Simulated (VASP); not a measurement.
Here is a VASP 6.6.1 calculation.

The input INCAR:

```
ALGO = Normal
EDIFF = 1E-7
EDIFFG = -0.08
ENCUT = 600
GGA = PE
GGA_COMPAT = False
IBRION = 2
ISIF = 3
ISMEAR = 0
LASPH = True
LCHARG = False
LREAL = False
LWAVE = False
NELM = 120
NELMIN = 4
NSW = 36
PREC = Accurate
SIGMA = 0.2
```

KPOINTS

```
k-points
0
Gamma
  6 6 6
```

File POSCAR:

```
SiF2
1.0
    0.0000000000      2.8350395200      2.8350395200
    2.8350395200      0.0000000000      2.8350395200
    2.8350395200      2.8350395200      0.0000000000
Si F
1 2
Direct
    0.5000000000      0.5000000000      0.5000000000
    0.2500000000      0.2500000000      0.2500000000
    0.7500000000      0.7500000000      0.7500000000
```

Potentials or basis: VASP PAW PBE potentials, release 64 (Si, F).

The run is started by

```sh
$ cat potpaw_PBE.64/Si/POTCAR potpaw_PBE.64/F/POTCAR > POTCAR
$ mpirun -np 1 vasp_std > vasp.out
```

Task: Predict the space group after relaxing (to 0.1 Å).

Result: Fm-3m (No. 225).

Task: What does it give for the band gap on the k mesh?

Result: 3.03 eV (least direct gap 3.31 eV).

Task: Predict the relaxed cell.

Result: a = 3.853 Å, b = 3.853 Å, c = 3.853 Å, α = 60.00°, β = 60.00°, γ = 60.00°.

Task: What does it give for the relaxed volume?

Result: 13.48 Å³/atom.

Step by step:
```
step  energy change (eV)  largest force (eV/Å)  pressure (GPa)  volume (Å³)
   1              0.0000                0.0000           -8.55        45.57
   2             -0.1647                0.0000           -0.84        40.44
```

A k mesh can miss the band edges.

Run time: the PBE cell relaxation behind this (3 atoms in its input) took 11 s (wall time) on one MPI rank of Intel Xeon 8481C. The host was shared with other jobs.
